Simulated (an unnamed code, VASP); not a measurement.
**Bi2Te3 in VASP and in the unnamed code**

```
Bi Te
1.0
     2.36448    1.45151   10.21756
    -2.02152    1.38572   10.15177
     0.11450   -2.37977   10.12769
Bi Te
2 3
Direct
  0.40000 0.40000 0.40000
  0.60000 0.60000 0.60000
  0.00000 0.00000 0.00000
  0.20950 0.20950 0.20950
  0.79050 0.79050 0.79050
```

Change from the starting cell: equal xy, yz and zx shear strains of +3 %.

Alike in both runs: task single point; functional PBEsol; k mesh 7 × 7 × 7; occupations fermi-dirac, width 0.08 eV; no spin polarisation.

```csv
,VASP,unnamed code
version,VASP 6.6.1,unnamed code
potentials or method,"VASP PAW PBE potentials, release 64 (Bi_d, Te), cutoff 520 eV","all-electron LAPW, scalar-relativistic"
```

The unnamed code gave:

* pressure (GPa): -0.5
* traceless stress, the component that is largest in VASP (GPa): -1.56
* rms of the force components (eV/Å): 0.096

Task: Estimate VASP's values.

Result: Pressure (GPa): -0.5; traceless stress, the component that is largest in VASP (GPa): -1.56; rms of the force components (eV/Å): 0.094.

VASP's potentials were made for PBE, not for PBEsol. Atom by atom the forces differ by 0.007 eV/Å (rms over components). The unnamed code ran all-electron here, and VASP with PAW potentials.

Neither program's run includes spin-orbit coupling.

Time and hardware:

|  | VASP | unnamed code |
| --- | --- | --- |
| wall time | not given | 127 s |
| run on | 1 core | 2 threads |
| processor | virtual AMD Turin | Intel Xeon 6975P-C (Granite Rapids) |
| launch command | `mpirun -np 1 vasp_std > vasp.out` | `dft run input.yaml --threads 2 --pin off --max-ram 8192MiB --backend cpu --events-out ev --progress --plain --runs-dir out` |

Each run was timed once on a host shared with other jobs, which can slow it. A time includes anything else that the run computed. The unnamed code was a development build. These times show the scale of the cost.
